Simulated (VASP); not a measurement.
Bi:

```
CELL_PARAMETERS angstrom
0.00000 2.51984 2.51984
2.51984 0.00000 2.51984
2.51984 2.51984 0.00000
ATOMIC_POSITIONS crystal
Bi 0.00000 0.00000 0.00000
```

This isn't the form of Bi at room conditions, which is rhombohedral.

| Quantity | Value |
| --- | --- |
| Program | VASP 6.6.1 |
| Task | relaxation of cell and atoms |
| Functional | LDA |
| Potentials or basis | VASP PAW LDA potentials, release 64 (Bi_d) |
| Cutoff | 500 eV |
| k mesh | 14 × 14 × 14 |
| Occupations | fermi-dirac, width 0.1 eV |
| Spin | no spin polarisation |

At the start: pressure -4.1 GPa; volume 32.00 Å³/atom.

Task: Where does the relaxation end?

Result: Over 3 steps the energy falls by 32.9 meV/atom and the volume is 29.59 Å³/atom (-7.5 %); space group Fm-3m (No. 225, to 0.1 Å) before and after.

Step by step:
```
step  energy change (eV)  largest force (eV/Å)  pressure (GPa)  volume (Å³)
   1              0.0000                0.0000           -4.06        32.00
   2             -0.0227                0.0000            2.84        28.39
   3             -0.0329                0.0000            0.02        29.59
```

Final structure:
```xyz
1
Lattice="0.0000 2.4550 2.4550 2.4550 0.0000 2.4550 2.4550 2.4550 0.0000" Properties=species:S:1:pos:R:3 pbc="T T T"
Bi    0.0000    0.0000    0.0000
```

Run time: the LDA cell relaxation behind this took 2 min of wall time on one MPI rank of Intel Xeon (Emerald Rapids). The command was `mpirun -np 1 vasp_std > vasp.out`. The host was shared with other jobs, which can slow a run.
